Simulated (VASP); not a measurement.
# PbSe (Immm) in VASP: further runs

Runs on PbSe. Level: PBE+D3(BJ). Tasks: single point.

All numbers are computed with VASP 6.6.1; they aren't measurements. Logs are shortened: lines on timing, memory, paths and dates and some standing lists are left out, and cuts for length are marked.

### Step 1. The cell of the first run

Symmetry: Immm, No. 71, orthorhombic system. Conventional cell: a = 3.503 Å, b = 4.218 Å, c = 6.134 Å, α = 90.00°, β = 90.00°, γ = 90.00°. Pb (site symmetry mmm) has 6 Se at 2.74 to 3.07 Å and 2 Pb at 3.50 Å within 3.6 Å. Se (site symmetry mmm) has 6 Pb at 2.74 to 3.07 Å and 2 Se at 3.50 Å within 3.6 Å.

### Step 2. Single point, PBE+D3(BJ)

Contents of INCAR:

```
SYSTEM = PbSe
PREC     = Accurate       ! precision mode
ENCUT    = 520            ! plane-wave cutoff, eV
EDIFF    = 1E-6           ! SCF threshold, eV
ISMEAR   = 0              ! smearing method
SIGMA    = 0.03           ! smearing width, eV
LREAL    = .False.        ! projectors in reciprocal space
LASPH    = .True.         ! aspherical terms in the spheres
NELM     = 60             ! most SCF steps
ALGO     = Normal         ! electronic algorithm
ISIF     = 2              ! what is computed and relaxed
LWAVE    = .False.        ! write WAVECAR
LCHARG   = .False.        ! write CHGCAR
GGA      = PE             ! functional
IVDW     = 12             ! dispersion correction
NBANDS   = 17             ! bands
```

Contents of KPOINTS:

```
regular mesh
0
Gamma
  10 10 10
  0 0 0
```

Contents of POSCAR:

```
PbSe
1.0
   -0.2530347053      2.7297077303      3.0670873374
    2.7297077303     -0.2530347053      3.0670873374
    2.4766730250      2.4766730250      0.0000000000
Pb Se
1 1
Direct
    0.0000000000      0.0000000000      0.0000000000
    0.5000000000      0.5000000000      0.5000000000
```

Potentials or basis: VASP PAW PBE potentials, release 64 (Pb_d, Se).

On the command line:

```bash
$ cat potpaw_PBE.64/Pb_d/POTCAR potpaw_PBE.64/Se/POTCAR > POTCAR
$ mpirun -np 1 vasp_std > vasp.out
```

OUTCAR:

```text
SYSTEM = PbSe
   PREC = Accurate
   ENCUT = 520
   EDIFF = 1E-6
   ISMEAR = 0
   LREAL = .False.
   LASPH = .True.
   NELM = 60
   ISIF = 2
   GGA = PE
   IVDW = 12
 IVDW          = 12

 ion  position               nearest neighbor table
   1  0.000  0.000  0.000-   2 2.74   2 2.74   2 2.74   2 2.74   2 3.07   2 3.07
   2  0.500  0.500  0.500-   1 2.74   1 2.74   1 2.74   1 2.74   1 3.07   1 3.07

  LATTYP: Found a body centered orthorhombic cell.
 ALAT       =     3.5025445815
 B/A-ratio  =     1.2043343653
 C/A-ratio  =     1.7513480648

  Lattice vectors:

 A1 = (   0.2530347053,  -2.7297077303,  -3.0670873374)
 A2 = (  -0.2530347053,   2.7297077303,  -3.0670873374)
 A3 = (   2.7297077303,  -0.2530347053,   3.0670873374)

Analysis of symmetry for initial positions (statically):
=====================================================================
 Subroutine PRICEL returns:
 Original cell was already a primitive cell.

 Routine SETGRP: Setting up the symmetry group for a
 body centered orthorhombic supercell.

 Subroutine GETGRP returns: Found  8 space group operations
 (whereof  8 operations were pure point group operations)
 out of a pool of  8 trial point group operations.

The static configuration has the point symmetry D_2h.

Analysis of symmetry for dynamics (positions and initial velocities):
=====================================================================
 Subroutine PRICEL returns:
 Original cell was already a primitive cell.

 Routine SETGRP: Setting up the symmetry group for a
 body centered orthorhombic supercell.

 Subroutine GETGRP returns: Found  8 space group operations
 (whereof  8 operations were pure point group operations)
 out of a pool of  8 trial point group operations.

The dynamic configuration has the point symmetry D_2h.

 Subroutine INISYM returns: Found  8 space group operations
 (whereof  8 operations are pure point group operations),
 and found     1 'primitive' translations

----------------------------------------------------------------------------------------

                                     Primitive cell

  volume of cell :      45.3149

  direct lattice vectors                    reciprocal lattice vectors
    -0.253034705  2.729707730  3.067087337    -0.167630967  0.167630967  0.163021116
     2.729707730 -0.253034705  3.067087337     0.167630967 -0.167630967  0.163021116
     2.476673025  2.476673025  0.000000000     0.201883735  0.201883735 -0.163021116

  length of vectors
     4.113679082  4.113679082  3.502544582     0.287708475  0.287708475  0.328770389

  position of ions in fractional coordinates (direct lattice)
     0.000000000  0.000000000  0.000000000
     0.500000000  0.500000000  0.500000000

  ion indices of the primitive-cell ions
   primitive index   ion index
                 1           1
                 2           2

----------------------------------------------------------------------------------------

 KPOINTS: regular mesh

Automatic generation of k-mesh.
 Grid dimensions read from file:
 generate k-points for:   10   10   10

 Generating k-lattice:

  Cartesian coordinates                     Fractional coordinates (reciprocal lattice)
    -0.016763097  0.016763097  0.016302112     0.100000000  0.000000000  0.000000000
     0.016763097 -0.016763097  0.016302112     0.000000000  0.100000000  0.000000000
     0.020188373  0.020188373 -0.016302112    -0.000000000 -0.000000000  0.100000000

  Length of vectors
     0.028770848  0.028770848  0.032877039

  Shift w.r.t. Gamma in fractional coordinates (k-lattice)
     0.000000000  0.000000000  0.000000000

 Subroutine IBZKPT returns following result:
 ===========================================

 Found    171 irreducible k-points:

 Following reciprocal coordinates:
            Coordinates               Weight
  0.000000  0.000000  0.000000      1.000000
  0.100000 -0.000000  0.000000      4.000000
  0.200000 -0.000000  0.000000      4.000000
  0.300000 -0.000000  0.000000      4.000000
  0.400000 -0.000000  0.000000      4.000000
  0.500000 -0.000000  0.000000      2.000000
[... 16 lines left out ...]
  0.300000  0.300000  0.000000      2.000000
  0.400000  0.300000  0.000000      4.000000
 [... further k-points ...]
   k-points           NKPTS =    171   k-points in BZ     NKDIM =    171   number of bands    NBANDS=     17
   number of dos      NEDOS =    301   number of ions     NIONS =      2
   total plane-waves  NPLWV =  28672
   dimension x,y,z NGX =    32 NGY =   32 NGZ =   28
   dimension x,y,z NGXF=    64 NGYF=   64 NGZF=   56
   ions per type =               1   1
   NGX,Y,Z   is equivalent  to a cutoff of  12.93, 12.93, 13.29 a.u.
   NGXF,Y,Z  is equivalent  to a cutoff of  25.86, 25.86, 26.58 a.u.
 SYSTEM =  PbSe
   PREC   = accura    normal or accurate (medium, high low for compatibility)
   ISTART =      0    job   : 0-new  1-cont  2-samecut
   ICHARG =      2    charge: 1-file 2-atom 10-const
[... 28 lines left out ...]
  Fermi-wavevector in a.u.,A,eV,Ry     =   1.246440  2.355430 21.138177  1.553612
  Thomas-Fermi vector in A             =   2.380617
   LORBIT       =      0    0 simple, 1 ext, 2 COOP (PROOUT), +10 PAW based schemes
   GGA     = PE    functional components
   LHFCALC =     F    Hartree Fock is set to
   AEXX    =    0.0000 exact exchange contribution
   IVDW    =    12    specifies the selected vdW correction
   LEPSILON=     F    determine dielectric tensor
   LRPA    =     F    only Hartree local field effects (RPA)
 non-spin polarized calculation
 Gauss-broadening in eV      SIGMA  =   0.03
  energy-cutoff  :      520.00
  volume of cell :       45.31
 maximum number of plane-waves:      1234
   NGX = 15   NGY = 15   NGZ = 13

 number of electron      20.0000004 magnetization

 Free energy of the ion-electron system (eV)
  ---------------------------------------------------
  ext. energy  EPLUGINS =         0.00000000
  ---------------------------------------------------
  free energy    TOTEN  =        -6.93071657 eV

  energy without entropy =       -6.93040092  energy(sigma->0) =       -6.93055874

 E-fermi :   8.2298     XC(G=0): -10.6735

 val. band max:        8.2276470302   @ k =  -0.4000   0.2000   0.1000
 cond. band min:       8.2751171007   @ k =  -0.3000   0.3000   0.1000
 fundamental gap:      0.0474700705
 Fermi energy:         8.2298241488

 k-point     1 :       0.0000    0.0000    0.0000
  band No.  band energies     occupation
      1      -9.3293      2.00000
      2      -9.2510      2.00000
      3      -9.1789      2.00000
      4      -9.1675      2.00000
      5      -9.1329      2.00000
      6      -7.5400      2.00000
[... 9 lines left out ...]
     16      15.1701      0.00000
     17      16.4063      0.00000

 k-point     2 :       0.1000   -0.0000    0.0000
  band No.  band energies     occupation
      1      -9.3299      2.00000
      2      -9.2400      2.00000
      3      -9.1767      2.00000
      4      -9.1716      2.00000
      5      -9.1299      2.00000
      6      -7.4525      2.00000
[... 9 lines left out ...]
     16      15.7493      0.00000
     17      16.6369      0.00000

 k-point     3 :       0.2000   -0.0000    0.0000
  band No.  band energies     occupation
      1      -9.3331      2.00000
      2      -9.2140      2.00000
      3      -9.1830      2.00000
      4      -9.1698      2.00000
      5      -9.1214      2.00000
      6      -7.1927      2.00000
[... 9 lines left out ...]
     16      17.1312      0.00000
     17      17.4902      0.00000

 k-point     4 :       0.3000   -0.0000    0.0000
  band No.  band energies     occupation
      1      -9.3385      2.00000
      2      -9.1979      2.00000
      3      -9.1937      2.00000
      4      -9.1536      2.00000
      5      -9.1100      2.00000
      6      -6.7862      2.00000
[... 9 lines left out ...]
     16      17.8729      0.00000
     17      19.6253      0.00000
[... 343 lines left out ...]
      1      -9.3362      2.00000
      2      -9.2066      2.00000
      3      -9.1684      2.00000
      4      -9.1479      2.00000
      5      -9.1122      2.00000
      6      -6.6199      2.00000
[... 9 lines left out ...]
     16      16.7352      0.00000
     17      17.2820      0.00000

 k-point    23 :       0.3000    0.3000    0.0000
  band No.  band energies     occupation
      1      -9.4975      2.00000
      2      -9.2898      2.00000
      3      -9.1524      2.00000
      4      -9.1141      2.00000
      5      -9.0965      2.00000
      6      -6.4607      2.00000
[... 9 lines left out ...]
     16      19.8753      0.00000
     17      20.3302      0.00000

 k-point    24 :       0.4000    0.3000    0.0000
  band No.  band energies     occupation
      1      -9.5195      2.00000
      2      -9.2885      2.00000
      3      -9.1553      2.00000
      4      -9.1040      2.00000
      5      -9.0885      2.00000
      6      -6.1317      2.00000
[... 9 lines left out ...]
     16      20.3696      0.00000
     17      21.1018      0.00000

 [... further k-points ...]

------------------------ aborting loop because EDIFF is reached ----------------------------------------

 Edisp (eV)   -0.93729

 E8    (eV) :    -0.4363

  FORCE on cell =-STRESS in cart. coord.  units (eV):
  Direction    XX          YY          ZZ          XY          YZ          ZX
  --------------------------------------------------------------------------------------
  -------------------------------------------------------------------------------------
  Total       8.95440     8.95440     0.77055     0.04440     0.00000     0.00000
  in kB     316.59664   316.59664    27.24383     1.56982     0.00000     0.00000
  external pressure =      220.15 kB  Pullay stress =        0.00 kB

 VOLUME and BASIS-vectors are now :
 -----------------------------------------------------------------------------
  energy-cutoff  :      520.00
  volume of cell :       45.31
      direct lattice vectors                 reciprocal lattice vectors
    -0.253034705  2.729707730  3.067087337    -0.167630967  0.167630967  0.163021116
     2.729707730 -0.253034705  3.067087337     0.167630967 -0.167630967  0.163021116
     2.476673025  2.476673025  0.000000000     0.201883735  0.201883735 -0.163021116

 POSITION                                       TOTAL-FORCE (eV/Angst)
 -----------------------------------------------------------------------------------
      0.00000      0.00000      0.00000         0.000000     -0.000000     -0.000000
      2.47667      2.47667      3.06709        -0.000000      0.000000      0.000000
 -----------------------------------------------------------------------------------
    total drift:                                0.000000     -0.000000     -0.000000

  FREE ENERGIE OF THE ION-ELECTRON SYSTEM (eV)
  ---------------------------------------------------
  free  energy   TOTEN  =        -7.8680079710 eV

  energy  without entropy=       -7.8676923238  energy(sigma->0) =       -7.86785015
```

Run time: 47 s. Hardware: 1 thread of Intel Xeon 6975P-C (Granite Rapids), shared host; peak memory 0.28 GiB.

What came out:

* Free energy: -7.8680 eV
* Pressure: 22.0 GPa
* Band gap on the k mesh: zero (bands 10 and 11 overlap by 1.25 eV)
* Dispersion energy per atom: -0.469 eV

Caveat: the stress differs along the axes, from 3 to 32 GPa; spin-orbit coupling is left out, which moves the levels of the heavy elements.

### Step 3. Single point, PBE+D3(BJ)

This run uses another cell than the first one, of 22.77 Å³/atom.

Contents of INCAR:

```
PREC     = Accurate       # precision mode
ENCUT    = 520            # plane-wave cutoff, eV
EDIFF    = 1E-6           # SCF threshold, eV
ISMEAR   = 0              # smearing method
SIGMA    = 0.03           # smearing width, eV
LREAL    = False          # projectors in reciprocal space
LASPH    = True           # aspherical terms in the spheres
NELM     = 100            # most SCF steps
ALGO     = Normal         # electronic algorithm
ISIF     = 2              # what is computed and relaxed
LWAVE    = False          # write WAVECAR
LCHARG   = True           # write CHGCAR
GGA      = PE             # functional
IVDW     = 12             # dispersion correction
LELF     = True           # ELF
LVHAR    = True         
NBANDS   = 17             # bands
```

Contents of KPOINTS:

```
Automatic mesh
0
Gamma
  10 10 10
```

Contents of POSCAR:

```
PbSe
1.0
   -0.1686898036      2.7297077303      3.0670873374
    2.7297077303     -0.1686898036      3.0670873374
    2.5610179267      2.5610179267      0.0000000000
Pb Se
1 1
Direct
    0.0000000000      0.0000000000      0.0000000000
    0.5000000000      0.5000000000      0.5000000000
```

Potentials or basis: VASP PAW PBE potentials, release 64 (Pb_d, Se).

On the command line:

```bash
$ cat potpaw_PBE.64/Pb_d/POTCAR potpaw_PBE.64/Se/POTCAR > POTCAR
$ mpirun -np 1 vasp_std > vasp.out
```

It took 53 s on 1 thread of Intel Xeon 6975P-C (Granite Rapids), shared host; peak memory 0.28 GiB.

It converged, with:

```
Free energy                : -7.9140 eV
Pressure                   : 22.6 GPa
Band gap on the k mesh     : zero (bands 10 and 11 overlap by 0.81 eV)
Dispersion energy per atom : -0.466 eV
```

Stress tensor (GPa, compression positive):
```
32.65 -0.01  0.00
-0.01 32.65  0.00
 0.00  0.00  2.57
```

Levels at points of the mesh, in eV from the Fermi level:
```tsv
k point	band 7	band 8	band 9	band 10	band 11	band 12	band 13	band 14
(0.00, 0.00, 0.00)	-5.84	-4.09	-2.55	-2.47	3.24	5.36	5.75	6.55
(0.50, 0.00, 0.00)	-10.80	-2.78	-1.59	-0.67	1.25	1.80	2.47	8.84
(0.50, 0.50, 0.00)	-7.26	-7.01	-5.39	-3.66	3.32	6.09	7.20	7.23
(0.00, 0.00, 0.50)	-10.14	-2.62	-2.41	-0.74	0.05	0.56	0.90	8.57
(0.50, 0.00, 0.50)	-8.02	-7.20	-5.63	-4.20	2.55	4.85	6.37	8.39
```

Caveat: the stress differs along the axes, from 3 to 33 GPa; spin-orbit coupling is left out, which moves the levels of the heavy elements.

### Step 4. Single point, PBE+D3(BJ)

This run uses another cell than the first one, of 28.76 Å³/atom.

Contents of INCAR:

```
ALGO     = Normal         # electronic algorithm
EDIFF    = 1E-6           # SCF threshold, eV
ENCUT    = 520            # plane-wave cutoff, eV
GGA      = PE             # functional
ISIF     = 2              # what is computed and relaxed
ISMEAR   = 0              # smearing method
IVDW     = 12             # dispersion correction
LASPH    = True           # aspherical terms in the spheres
LCHARG   = True           # write CHGCAR
LELF     = True           # ELF
LREAL    = False          # projectors in reciprocal space
LVHAR    = True         
LWAVE    = False          # write WAVECAR
NBANDS   = 17             # bands
NELM     = 100            # most SCF steps
PREC     = Accurate       # precision mode
SIGMA    = 0.03           # smearing width, eV
```

Contents of KPOINTS:

```
k-points
0
Gamma
  10 10 10
```

Contents of POSCAR:

```
PbSe
1.0
   -0.1686898036      3.0670873374      3.0670873374
    3.0670873374     -0.1686898036      3.0670873374
    2.8983975338      2.8983975338      0.0000000000
Pb Se
1 1
Direct
    0.0000000000      0.0000000000      0.0000000000
    0.5000000000      0.5000000000      0.5000000000
```

On the command line:

```bash
$ cat potpaw_PBE.64/Pb_d/POTCAR potpaw_PBE.64/Se/POTCAR > POTCAR
$ mpirun -np 1 vasp_std > vasp.out
```

Wall time 47 s (1 thread of Intel Xeon 6975P-C (Granite Rapids), shared host); peak memory 0.32 GiB.

It converged, with:

- Free energy: -8.8785 eV
- Pressure: -0.1 GPa
- Band gap on the k mesh: zero (bands 10 and 11 overlap by 0.25 eV)
- Dispersion energy per atom: -0.367 eV

Stress tensor (GPa, compression positive):
```
 0.02  1.82  0.00
 1.82  0.02  0.00
 0.00  0.00 -0.26
```

Levels at points of the mesh, in eV from the Fermi level:
```csv
k point,band 7,band 8,band 9,band 10,band 11,band 12,band 13,band 14
"(0.00, 0.00, 0.00)",-6.47,-2.33,-1.96,-1.46,4.55,4.62,4.79,5.78
"(0.50, 0.00, 0.00)",-9.04,-1.52,-1.21,0.12,0.38,1.81,2.15,8.33
"(0.50, 0.50, 0.00)",-7.53,-5.02,-3.77,-2.70,3.77,5.46,5.68,5.90
"(0.00, 0.00, 0.50)",-8.68,-1.75,-1.59,-0.32,-0.13,1.25,1.57,8.51
"(0.50, 0.00, 0.50)",-7.44,-5.01,-3.27,-3.26,3.64,4.90,5.52,6.17
```

Caveat: semilocal functionals underestimate gaps, and a narrow one can read as zero; spin-orbit coupling is left out, which moves the levels of the heavy elements.

### Step 5. Single point, PBE+D3(BJ)

This run uses another cell than the first one, of 26.94 Å³/atom.

Contents of INCAR:

```
SYSTEM = PbSe
PREC = Accurate ; ENCUT = 520
EDIFF = 1E-7 ; ISMEAR = 0
SIGMA = 0.03 ; LREAL = .FALSE.
LASPH = .TRUE. ; NELM = 80
ALGO = Normal ; ISIF = 2
LWAVE = .FALSE. ; LCHARG = .FALSE.
GGA = PE ; IVDW = 12
NBANDS = 17
```

Contents of KPOINTS:

```
Automatic mesh
0
G
  10 10 10
  0 0 0
```

Contents of POSCAR:

```
PbSe
1.0
   -0.3373796071      2.9827424356      3.0670873374
    2.9827424356     -0.3373796071      3.0670873374
    2.6453628285      2.6453628285      0.0000000000
Pb Se
1 1
Direct
    0.0000000000      0.0000000000      0.0000000000
    0.5000000000      0.5000000000      0.5000000000
```

On the command line:

```bash
$ cat potpaw_PBE.64/Pb_d/POTCAR potpaw_PBE.64/Se/POTCAR > POTCAR
$ mpirun -np 1 vasp_std > vasp.out
```

Wall time 50 s (1 thread of Intel Xeon 6975P-C (Granite Rapids), shared host); peak memory 0.3 GiB.

Results (log left out):

```
Free energy                : -8.7104 eV
Pressure                   : 3.1 GPa
Band gap on the k mesh     : zero (bands 10 and 11 overlap by 0.68 eV)
Dispersion energy per atom : -0.393 eV
```

Stress tensor (GPa, compression positive):
```
 4.84  3.69  0.00
 3.69  4.84  0.00
 0.00  0.00 -0.32
```

Levels at points of the mesh, in eV from the Fermi level:
```csv
k point,band 7,band 8,band 9,band 10,band 11,band 12,band 13,band 14
"(0.00, 0.00, 0.00)",-6.48,-2.99,-2.04,-0.93,4.16,5.16,5.45,5.67
"(0.50, 0.00, 0.00)",-9.50,-1.71,-0.71,0.25,0.52,2.19,3.15,7.62
"(0.50, 0.50, 0.00)",-7.66,-5.36,-4.48,-2.02,4.24,5.92,6.17,6.45
"(0.00, 0.00, 0.50)",-8.62,-1.95,-1.82,-0.69,-0.44,1.00,1.54,8.56
"(0.50, 0.00, 0.50)",-7.36,-5.36,-3.65,-3.28,3.53,4.31,5.56,6.70
```

Caveat: the stress differs along the axes, from -0 to 5 GPa; semilocal functionals underestimate gaps, and a narrow one can read as zero; spin-orbit coupling is left out, which moves the levels of the heavy elements.

### Step 6. Overview

| cell | gap on the mesh (eV) | pressure (GPa) |
| --- | --- | --- |
| a = 4.114, b = 4.114, c = 3.503 Å, angles 64.8, 64.8, 61.7°, 2 atoms | none | 22.0 |
| a = 4.109, b = 4.109, c = 3.622 Å, angles 63.9, 63.9, 59.8°, 2 atoms | none | 22.6 |
| a = 4.341, b = 4.341, c = 4.099 Å, angles 61.8, 61.8, 63.6°, 2 atoms | none | -0.1 |
| a = 4.292, b = 4.292, c = 3.741 Å, angles 64.2, 64.2, 66.3°, 2 atoms | none | 3.1 |

Alike in all rows: task single point; level PBE+D3(BJ); potentials or basis VASP PAW PBE potentials, release 64 (Pb_d, Se); no spin polarisation; k mesh 10 × 10 × 10; cutoff (eV) 520; smearing gaussian 0.03 eV.

Caveats: spin-orbit coupling is left out, which moves the levels of the heavy elements; semilocal functionals underestimate gaps, and a narrow one can read as zero (at least some runs); the stress differs along the axes, from 3 to 32 GPa (at least some runs); the stress differs along the axes, from 3 to 33 GPa (at least some runs); the stress differs along the axes, from -0 to 5 GPa (at least some runs).

Absolute energies hang on the potentials; compare differences alone.

The gap in the log of VASP goes by the Fermi energy; the results here count the filled bands.